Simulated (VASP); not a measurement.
NaTiO2, 4 atoms in the cell. Symmetry: R-3m, No. 166, trigonal system. Conventional cell: a = 2.797 Å, b = 2.797 Å, c = 15.036 Å, α = 90.00°, β = 90.00°, γ = 120.00°. Na (site symmetry -3m) has 6 O at 2.18 Å and 6 Na at 2.80 Å and 6 Ti at 2.98 Å within 3.0 Å. Ti (site symmetry -3m) has 6 O at 1.92 Å within 2.6 Å. O (site symmetry 3m) has 3 Ti at 1.92 Å and 3 Na at 2.18 Å and 9 O at 2.64 to 2.80 Å within 2.8 Å. 

- Program: VASP 6.6.1
- Task: single point
- Functional: LDA
- Potentials or basis: VASP PAW LDA potentials, release 64 (Na_pv, Ti_sv, O)
- Cutoff: 520 eV
- k mesh: 10 × 10 × 10
- Occupations: fermi-dirac, width 0.03 eV
- Spin: no spin polarisation
- Dipole correction: no
- Further INCAR settings: ALGO = Normal; EDIFF = 1e-06; NBANDS = 24

Potentials or basis: VASP PAW LDA potentials, release 64 (Na_pv, Ti_sv, O).

Launch:

```sh
$ cat potpaw_LDA.64/Na_pv/POTCAR potpaw_LDA.64/Ti_sv/POTCAR potpaw_LDA.64/O/POTCAR > POTCAR
$ mpirun -np 1 vasp_std > vasp.out
```

Hardware: 1 thread of Intel(R) Xeon(R) 6975P-C (Granite Rapids), on a shared host.

Task: Estimate the wall time of this run.

Result: Wall time 2.5 min on 1 thread of Intel(R) Xeon(R) 6975P-C (Granite Rapids) (shared host), peak memory 0.26 GiB. Counts: scf iterations 15, k points 116.
